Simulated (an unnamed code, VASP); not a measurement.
One calculation of Mo, two programs

```xyz
1
Lattice="2.8039 0.0000 0.0000 -1.4019 2.4282 0.0000 0.0000 0.0000 2.4913" Properties=species:S:1:pos:R:3 pbc="T T T"
Mo    0.0000    0.0000    1.2457
```

Change from the starting cell: strain +0.025 along x and y, -0.025 along z, atoms carried along.

Alike in both runs: task single point; functional PBEsol; k mesh 18 × 18 × 18; occupations gaussian, width 0.15 eV; no spin polarisation.

```csv
,VASP,unnamed code
version,VASP 6.6.1,unnamed code
potentials or method,"VASP PAW PBE potentials, release 64 (Mo_sv)","scalar-relativistic, plane waves, PAW"
plane-wave cutoff (eV),520,420
valence electrons in the cell,14,14
```

VASP gave:

```
gap on the k mesh at the Fermi level (eV)                     : none
pressure (GPa)                                                : -7.9
traceless stress, the component that is largest in VASP (GPa) : 4.09
```

**Question.** Which values does the unnamed code return?

**Answer.** gap on the k mesh at the Fermi level (eV): none; pressure (GPa): -8.4; traceless stress, the component that is largest in VASP (GPa): 3.83.

VASP's potentials were made for PBE, not for PBEsol. A gap of «none» marks a metal or a gap that the smearing closes.

Run times:

|  | VASP | unnamed code |
| --- | --- | --- |
| wall time | not given | 6.1 s |
| run on | 1 core | 1 thread |
| processor | Intel Xeon Platinum 8559C (Emerald Rapids) | Arm Neoverse V1 |
| launch command | `mpirun -np 1 vasp_std > vasp.out` | `dft run input.yaml --threads 1 --pin off --max-ram 2560MiB --backend cpu --events-out ev --progress --plain --runs-dir out` |

Each run was timed once on a host shared with other jobs, which can slow it. A time includes anything else that the run computed. The unnamed code was a development build. These times show the scale of the cost.
